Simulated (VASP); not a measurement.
## Mg2C3: single point with PBEsol

Mg2C3:

```xyz
5
Lattice="2.3296 -2.2457 0.0238 2.3296 2.2457 0.0238 -1.1354 0.0000 4.6784" Properties=species:S:1:pos:R:3 pbc="T T T"
Mg    3.5358    0.0000    0.9878
Mg   -0.0121    0.0000    3.7383
C     1.0820    0.0000    1.2358
C     2.4417    0.0000    3.4903
C     1.7619    0.0000    2.3630
```

| Quantity | Value |
| --- | --- |
| Program | VASP 6.6.1 |
| Task | single point |
| Functional | PBEsol |
| Potentials or basis | VASP PAW PBE potentials, release 64 (Mg_sv, C) |
| Cutoff | 840 eV |
| k mesh | 8 × 8 × 6 |
| Occupations | gaussian, width 0.02 eV |
| Spin | no spin polarisation |
| Dipole correction | no |
| Further INCAR settings | ALGO = Normal; EDIFF = 1e-06; NBANDS = 24 |

```
Pressure               : 12.9 GPa
Largest force          : 0.028 eV/Å
Band gap on the k mesh : 1.76 eV (least direct gap 2.65 eV)
```

Forces on the atoms (eV/Å):
```
Mg   0.009  0.000  0.004
Mg  -0.009  0.000 -0.004
C   -0.017  0.000 -0.022
C    0.017  0.000  0.022
C    0.000  0.000  0.000
```

Stress tensor (GPa, compression positive):
```
12.85  0.00  0.10
 0.00 12.80  0.00
 0.10  0.00 12.93
```

Levels at points of the mesh, in eV from the valence-band top:
```csv
k point,band 12,band 13,band 14,band 15,band 16,band 17,band 18,band 19,band 20,band 21
"(0.00, 0.00, 0.00)",-4.17,-3.33,-2.85,-1.57,-0.76,3.81,4.04,4.37,7.97,8.43
"(0.50, 0.00, 0.00)",-5.19,-4.90,-3.30,-3.12,-0.18,2.89,4.98,7.02,7.53,8.55
"(0.50, 0.50, 0.00)",-6.12,-5.55,-3.76,-2.42,-1.23,1.76,2.41,3.41,5.76,10.60
"(0.00, 0.00, 0.50)",-4.19,-3.78,-3.52,-0.98,-0.02,3.18,3.38,5.12,5.98,8.53
"(0.50, 0.00, 0.50)",-6.62,-4.12,-3.07,-1.23,-0.28,2.38,3.86,6.40,7.42,8.02
"(0.50, 0.50, 0.50)",-6.29,-5.24,-3.97,-3.13,-2.19,2.23,4.15,5.82,7.50,8.26
```

Wall time 2.6 min on 1 thread of AMD EPYC 7R13 Processor (Zen 3), with other jobs on the host, peak memory 0.32 GiB.

Caveat: the cell stands under pressure; the PAW data sets were made with another functional, which shifts forces and pressure a little. A k mesh can miss the band edges.
